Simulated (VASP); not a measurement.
# BP (F-43m) in VASP: single point with PBE

Aim: the single point of BP with PBE.

Everything below comes from runs of VASP 6.6.1. Logs are shortened: lines on timing, memory, paths and dates and some standing lists are left out, and cuts for length are marked.

### 1 The cell of the first run

It takes space group F-43m (No. 216, cubic). Conventional cell: a = 4.548 Å, b = 4.548 Å, c = 4.548 Å, α = 90.00°, β = 90.00°, γ = 90.00°. B (site symmetry -43m) has 4 P at 1.97 Å within 2.6 Å. P (site symmetry -43m) has 4 B at 1.97 Å within 2.6 Å.

### 2 Single point, PBE

File INCAR:

```
PREC = Accurate ; ENCUT = 500
EDIFF = 1E-6 ; ISMEAR = 0
SIGMA = 0.01 ; LREAL = Auto
LASPH = True ; NELM = 120
ALGO = Normal ; ISIF = 2
LWAVE = False ; LCHARG = False
GGA = PE ; NBANDS = 86
GGA_COMPAT = False
```

File KPOINTS:

```
Automatic mesh
0
Gamma
  1 1 1
```

File POSCAR:

```
BP
1.0
   -4.5480984036      4.5480984036     -4.5480984036
    4.5480984036      4.5480984036      4.5480984036
    4.5480984036     -4.5480984036     -4.5480984036
B P
16 16
Direct
    0.0000000000      0.0000000000      0.0000000000
    0.0000000000      0.2500000000      0.7500000000
    0.0000000000      0.5000000000      0.5000000000
    0.0000000000      0.7500000000      0.2500000000
    0.2500000000      0.0000000000      0.7500000000
    0.2500000000      0.2500000000      0.5000000000
    0.2500000000      0.5000000000      0.2500000000
    0.2500000000      0.7500000000      0.0000000000
    0.5000000000      0.0000000000      0.5000000000
    0.5000000000      0.2500000000      0.2500000000
    0.5000000000      0.5000000000      0.0000000000
    0.5000000000      0.7500000000      0.7500000000
    0.7500000000      0.0000000000      0.2500000000
    0.7500000000      0.2500000000      0.0000000000
    0.7500000000      0.5000000000      0.7500000000
    0.7500000000      0.7500000000      0.5000000000
    0.0000000000      0.0000000000      0.7500000000
    0.0000000000      0.2500000000      0.5000000000
    0.0000000000      0.5000000000      0.2500000000
    0.0000000000      0.7500000000      0.0000000000
    0.2500000000      0.0000000000      0.5000000000
    0.2500000000      0.2500000000      0.2500000000
    0.2500000000      0.5000000000      0.0000000000
    0.2500000000      0.7500000000      0.7500000000
    0.5000000000      0.0000000000      0.2500000000
    0.5000000000      0.2500000000      0.0000000000
    0.5000000000      0.5000000000      0.7500000000
    0.5000000000      0.7500000000      0.5000000000
    0.7500000000      0.0000000000      0.0000000000
    0.7500000000      0.2500000000      0.7500000000
    0.7500000000      0.5000000000      0.5000000000
    0.7500000000      0.7500000000      0.2500000000
```

Potentials or basis: VASP PAW PBE potentials, release 64 (B, P).

Run with:

```console
$ cat potpaw_PBE.64/B/POTCAR potpaw_PBE.64/P/POTCAR > POTCAR
$ mpirun -np 1 vasp_gam > vasp.out
```

OUTCAR:

```text
PREC = Accurate
   ENCUT = 500
   EDIFF = 1E-6
   ISMEAR = 0
   LREAL = Auto
   LASPH = True
   NELM = 120
   ISIF = 2
   GGA = PE

 ion  position               nearest neighbor table
   1  0.000  0.000  0.000-  17 1.97  20 1.97  22 1.97  29 1.97
   2  0.000  0.250  0.750-  17 1.97  18 1.97  23 1.97  30 1.97
   3  0.000  0.500  0.500-  18 1.97  19 1.97  24 1.97  31 1.97
   4  0.000  0.750  0.250-  19 1.97  20 1.97  21 1.97  32 1.97
   5  0.250  0.000  0.750-  17 1.97  21 1.97  24 1.97  26 1.97
   6  0.250  0.250  0.500-  18 1.97  21 1.97  22 1.97  27 1.97
[... 24 lines left out ...]
  31  0.750  0.500  0.500-   3 1.97  10 1.97  15 1.97  16 1.97
  32  0.750  0.750  0.250-   4 1.97  11 1.97  13 1.97  16 1.97

  LATTYP: Found a body centered cubic cell.
 ALAT       =     9.0961968072

  Lattice vectors:

 A1 = (  -4.5480984036,   4.5480984036,  -4.5480984036)
 A2 = (   4.5480984036,   4.5480984036,   4.5480984036)
 A3 = (   4.5480984036,  -4.5480984036,  -4.5480984036)

Analysis of symmetry for initial positions (statically):
=====================================================================
 Subroutine PRICEL returns following result:

  LATTYP: Found a face centered cubic cell.
 ALAT       =     4.5480984036

  Lattice vectors:

 A1 = (   2.2740492018,   0.0000000000,   2.2740492018)
 A2 = (   0.0000000000,  -2.2740492018,   2.2740492018)
 A3 = (   2.2740492018,  -2.2740492018,  -0.0000000000)

  16 primitive cells build up your supercell.

 Routine SETGRP: Setting up the symmetry group for a
 body centered cubic supercell.

 Subroutine GETGRP returns: Found 24 space group operations
 (whereof 24 operations were pure point group operations)
 out of a pool of 48 trial point group operations.

The static configuration has the point symmetry T_d .

Analysis of symmetry for dynamics (positions and initial velocities):
=====================================================================
 Subroutine PRICEL returns following result:

  LATTYP: Found a face centered cubic cell.
 ALAT       =     4.5480984036

  Lattice vectors:

 A1 = (   2.2740492018,   0.0000000000,   2.2740492018)
 A2 = (   0.0000000000,  -2.2740492018,   2.2740492018)
 A3 = (   2.2740492018,  -2.2740492018,  -0.0000000000)

  16 primitive cells build up your supercell.

 Routine SETGRP: Setting up the symmetry group for a
 body centered cubic supercell.

 Subroutine GETGRP returns: Found 24 space group operations
 (whereof 24 operations were pure point group operations)
 out of a pool of 48 trial point group operations.

The dynamic configuration has the point symmetry T_d .

 Subroutine INISYM returns: Found 24 space group operations
 (whereof 24 operations are pure point group operations),
 and found    16 'primitive' translations

----------------------------------------------------------------------------------------

                                     Primitive cell

  volume of cell :      23.5196

  direct lattice vectors                    reciprocal lattice vectors
     2.274049202  0.000000000  2.274049202     0.219872112  0.219872112  0.219872112
     0.000000000 -2.274049202  2.274049202    -0.219872112 -0.219872112  0.219872112
     2.274049202 -2.274049202 -0.000000000     0.219872112 -0.219872112 -0.219872112

  length of vectors
     3.215991223  3.215991223  3.215991223     0.380829669  0.380829669  0.380829669

  position of ions in fractional coordinates (direct lattice)
     0.000000000  0.000000000  0.000000000
     0.250000000  0.250000000  0.250000000

  ion indices of the primitive-cell ions
   primitive index   ion index
                 1           1
                 2          17

----------------------------------------------------------------------------------------

 KPOINTS: Automatic mesh

Automatic generation of k-mesh.
 Grid dimensions read from file:
 generate k-points for:    1    1    1

 Generating k-lattice:

  Cartesian coordinates                     Fractional coordinates (reciprocal lattice)
     0.000000000  0.109936056 -0.109936056     1.000000000  0.000000000  0.000000000
     0.109936056  0.109936056  0.000000000     0.000000000  1.000000000  0.000000000
     0.109936056  0.000000000 -0.109936056     0.000000000  0.000000000  1.000000000

  Length of vectors
     0.155473061  0.155473061  0.155473061

  Shift w.r.t. Gamma in fractional coordinates (k-lattice)
     0.000000000  0.000000000  0.000000000

 Subroutine IBZKPT returns following result:
 ===========================================

 Found      1 irreducible k-points:

 Following reciprocal coordinates:
            Coordinates               Weight
  0.000000  0.000000  0.000000      1.000000
   k-points           NKPTS =      1   k-points in BZ     NKDIM =      1   number of bands    NBANDS=     86
   number of dos      NEDOS =    301   number of ions     NIONS =     32
   total plane-waves  NPLWV = 216000
   dimension x,y,z NGX =    60 NGY =   60 NGZ =   60
   dimension x,y,z NGXF=   120 NGYF=  120 NGZF=  120
   ions per type =              16  16
   NGX,Y,Z   is equivalent  to a cutoff of  12.66, 12.66, 12.66 a.u.
   NGXF,Y,Z  is equivalent  to a cutoff of  25.32, 25.32, 25.32 a.u.
 SYSTEM =  unknown system
   PREC   = accura    normal or accurate (medium, high low for compatibility)
   ISTART =      0    job   : 0-new  1-cont  2-samecut
   ICHARG =      2    charge: 1-file 2-atom 10-const
   ISPIN  =      1    spin polarized calculation?
   LNONCOLLINEAR =      F non collinear calculations
   LSORBIT =      F    spin-orbit coupling
   LASPH  =      T    aspherical Exc in radial PAW
   ENCUT  =  500.0 eV  36.75 Ry    6.06 a.u.  14.36 14.36 14.36*2*pi/ulx,y,z
   NELM   =    120;   NELMIN=  2; NELMDL= -5     # of ELM steps
   EDIFF  = 0.1E-05   stopping-criterion for ELM
   LREAL  =      T    real-space projection
   EDIFFG = 0.1E-04   stopping-criterion for IOM
   NSW    =      0    number of steps for IOM
   IBRION =     -1    ionic relax: 0-MD 1-quasi-New 2-CG
   NFREE  =      0    steps in history (QN), initial steepest desc. (CG)
   ISIF   =      2    stress and relaxation
   ISYM   =      2    0-nonsym 1-usesym 2-fastsym
   POTIM  = 0.5000    time-step for ionic-motion
   TEBEG  =    0.0;   TEEND  =   0.0 temperature during run
   PSTRESS=    0.0 pullay stress
   NELECT =     128.0000    total number of electrons
   NUPDOWN=      -1.0000    fix difference up-down
   EMIN   =  10.00;   EMAX   =-10.00  energy-range for DOS
   EFERMI =   0.00;   METHOD = LEGACY
   ISMEAR =     0;   SIGMA  =   0.01  broadening in eV -4-tet -1-fermi 0-gaus
   EFERMI_NEDOS =   21; number of points for ismear=-14 and -15
   IALGO  =     38    algorithm
   IMIX   =      4    mixing-type and parameters
     AMIX     =   0.40;   BMIX     =  1.00
     AMIX_MAG =   1.60;   BMIX_MAG =  1.00
  volume/ion in A,a.u.               =      11.76        79.36
  Fermi-wavevector in a.u.,A,eV,Ry     =   1.142777  2.159536 17.768395  1.305940
  Thomas-Fermi vector in A             =   2.279474
   LORBIT       =      0    0 simple, 1 ext, 2 COOP (PROOUT), +10 PAW based schemes
   GGA     = PE    functional components
   LHFCALC =     F    Hartree Fock is set to
   AEXX    =    0.0000 exact exchange contribution
   IVDW    =     0    specifies the selected vdW correction
   LEPSILON=     F    determine dielectric tensor
   LRPA    =     F    only Hartree local field effects (RPA)
 non-spin polarized calculation
 Gauss-broadening in eV      SIGMA  =   0.01
  energy-cutoff  :      500.00
  volume of cell :      376.31
 maximum number of plane-waves:      4799
 NGX is ok and might be reduce to    60

 number of electron     128.0000012 magnetization

 Free energy of the ion-electron system (eV)
  ---------------------------------------------------
  ext. energy  EPLUGINS =         0.00000000
  ---------------------------------------------------
  free energy    TOTEN  =      -201.80985612 eV

  energy without entropy =     -201.80985612  energy(sigma->0) =     -201.80985612

 E-fermi :   7.5199     XC(G=0): -10.8501

 val. band max:        7.4244929028   @ k =   0.0000   0.0000   0.0000
 cond. band min:       8.7271172709   @ k =   0.0000   0.0000   0.0000
 fundamental gap:      1.3026243681
 Fermi energy:         7.5199159678

 k-point     1 :       0.0000    0.0000    0.0000
  band No.  band energies     occupation
      1      -8.0036      2.00000
      2      -5.1943      2.00000
      3      -5.1943      2.00000
      4      -5.1943      2.00000
      5      -5.1943      2.00000
      6      -5.1943      2.00000
[... 68 lines left out ...]
     75      11.2449      0.00000
     76      11.2449      0.00000
 [bands above 76 left out]

------------------------ aborting loop because EDIFF is reached ----------------------------------------

  FORCE on cell =-STRESS in cart. coord.  units (eV):
  Direction    XX          YY          ZZ          XY          YZ          ZX
  --------------------------------------------------------------------------------------
  -------------------------------------------------------------------------------------
  Total        4.5666800      4.5666800      4.5666800     -0.0000000     -0.0000000      0.0000000
  in kB       19.4429255     19.4429255     19.4429255     -0.0000000     -0.0000000      0.0000000
  external PRESSURE =      19.4429255 kB  Pullay stress =       0.0000000 kB

 VOLUME and BASIS-vectors are now :
 -----------------------------------------------------------------------------
  energy-cutoff  :      500.00
  volume of cell :      376.31
      direct lattice vectors                 reciprocal lattice vectors
    -4.548098404  4.548098404 -4.548098404     0.000000000  0.109936056 -0.109936056
     4.548098404  4.548098404  4.548098404     0.109936056  0.109936056  0.000000000
     4.548098404 -4.548098404 -4.548098404     0.109936056  0.000000000 -0.109936056

 POSITION                                       TOTAL-FORCE (eV/Angst)
 -----------------------------------------------------------------------------------
      0.00000      0.00000      0.00000         0.000000     -0.000000     -0.000000
      4.54810     -2.27405     -2.27405        -0.000000      0.000000      0.000000
      4.54810      0.00000      0.00000         0.000000     -0.000000     -0.000000
      4.54810      2.27405      2.27405        -0.000000      0.000000      0.000000
      2.27405     -2.27405     -4.54810         0.000000     -0.000000     -0.000000
      2.27405      0.00000     -2.27405         0.000000      0.000000      0.000000
[... 24 lines left out ...]
      1.13702      3.41107     -3.41107        -0.000000     -0.000000     -0.000000
      1.13702      5.68512     -1.13702        -0.000000     -0.000000     -0.000000
 -----------------------------------------------------------------------------------
    total drift:                                0.000002      0.000002     -0.000002

  FREE ENERGIE OF THE ION-ELECTRON SYSTEM (eV)
  ---------------------------------------------------
  free  energy   TOTEN  =      -201.8098561153 eV

  energy  without entropy=     -201.8098561153  energy(sigma->0) =     -201.80985612
```

Wall time 76 s (1 thread of Intel Xeon 8481C, shared host); peak memory 0.46 GiB.

Results:

* Free energy: -201.8099 eV
* Pressure: 1.9 GPa
* Band gap on the k mesh: 1.30 eV

Levels at points of the mesh, in eV from the valence-band top:
| k point | band 60 | band 61 | band 62 | band 63 | band 64 | band 65 | band 66 | band 67 | band 68 | band 69 |
| --- | --- | --- | --- | --- | --- | --- | --- | --- | --- | --- |
| (0.00, 0.00, 0.00) | -1.93 | -1.93 | 0.00 | 0.00 | 0.00 | 1.30 | 1.30 | 1.30 | 1.63 | 1.63 |

Caveat: the k points lie up to 0.98 Å⁻¹ apart, too coarse for converged energies, forces and pressures; an odd mesh through Γ misses points on the zone boundary, where band edges can lie.
